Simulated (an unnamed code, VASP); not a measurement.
**HfC: VASP beside the unnamed code**

Contents of INCAR:

```
PREC = Accurate
ENCUT = 520
EDIFF = 1E-7
ISMEAR = 0
SIGMA = 0.1
LREAL = False
LASPH = True
NELM = 60
ALGO = Normal
ISIF = 2
LWAVE = False
LCHARG = False
GGA = PS
NBANDS = 22
```

KPOINTS

```
Automatic mesh
0
Gamma
  12 12 8
```

POSCAR

```
HfC
1.0
    3.3588783815      0.0092931676      0.0267763571
   -1.6713910714      2.9175155045     -0.0423382478
    0.0416737391     -0.0520271400      5.2196228205
Hf C
2 2
Direct
    0.6397793415      0.3444208599      0.7844991369
    0.3602206585      0.6555791401      0.2155008631
    0.0000000000      0.0000000000      0.0000000000
    0.0000000000      0.0000000000      0.5000000000
```

Input for the unnamed code:

```yaml
crystal:
  lattice:
    - [3.3588783815, 0.0092931676, 0.0267763571]
    - [-1.6713910714, 2.9175155045, -0.0423382478]
    - [0.0416737391, -0.05202714, 5.2196228205]
  atoms:
    - { symbol: Hf, position: [0.6397793415, 0.3444208599, 0.7844991369] }
    - { symbol: Hf, position: [0.3602206585, 0.6555791401, 0.2155008631] }
    - { symbol: C, position: [0.0, 0.0, 0.0] }
    - { symbol: C, position: [0.0, 0.0, 0.5] }
basis:
  ecutwfc: 420
kpoints:
  mp_grid: { grid: [12, 12, 8] }
hamiltonian:
  xc: pbesol
scf:
  occupations: { method: gaussian, width: 0.1 }
output:
  forces: true
  stress: true
  eigenvalues: true
```

Alike in both runs: task single point; functional PBEsol; k mesh 12 × 12 × 8; occupations gaussian, width 0.1 eV; no spin polarisation.

|  | VASP | unnamed code |
| --- | --- | --- |
| version | VASP 6.6.1 | unnamed code |
| potentials or method | VASP PAW PBE potentials, release 64 (Hf_pv, C) | scalar-relativistic, plane waves, PAW |
| plane-wave cutoff (eV) | 520 | 420 |
| valence electrons in the cell | 28 | 60 |

The unnamed code gave:

| Property | Result |
| --- | --- |
| gap on the k mesh at the Fermi level (eV) | none |
| pressure (GPa) | -2.5 |
| traceless stress, the component that is largest in VASP (GPa) | -10.31 |
| rms of the force components (eV/Å) | 2.537 |

Problem. Estimate VASP's values.

Solution. gap on the k mesh at the Fermi level (eV): none; pressure (GPa): -3.0; traceless stress, the component that is largest in VASP (GPa): -10.31; rms of the force components (eV/Å): 2.534.

VASP's potentials were made for PBE, not for PBEsol. Atom by atom the forces differ by 0.006 eV/Å (rms over components). A gap of «none» marks a metal or a gap that the smearing closes. With one functional, cell and mesh, what is left measures potentials, basis and numerics. VASP's potentials hold 28 valence electrons a cell and the unnamed code's 60, so a difference there can come from the potentials and not from the codes.

Neither program's run includes spin-orbit coupling.

Cost of the runs:

- unnamed code: 82 s of wall time on 1 thread (processor not recorded), started by `dft run input.yaml --threads 1 --pin off --max-ram 1331MiB --backend cpu --events-out ev --progress --plain --runs-dir out`.

Each time is that of a single run on a shared host, so it is rough. A time includes anything else that the run computed. The unnamed code was a development build. These times show the scale of the cost.
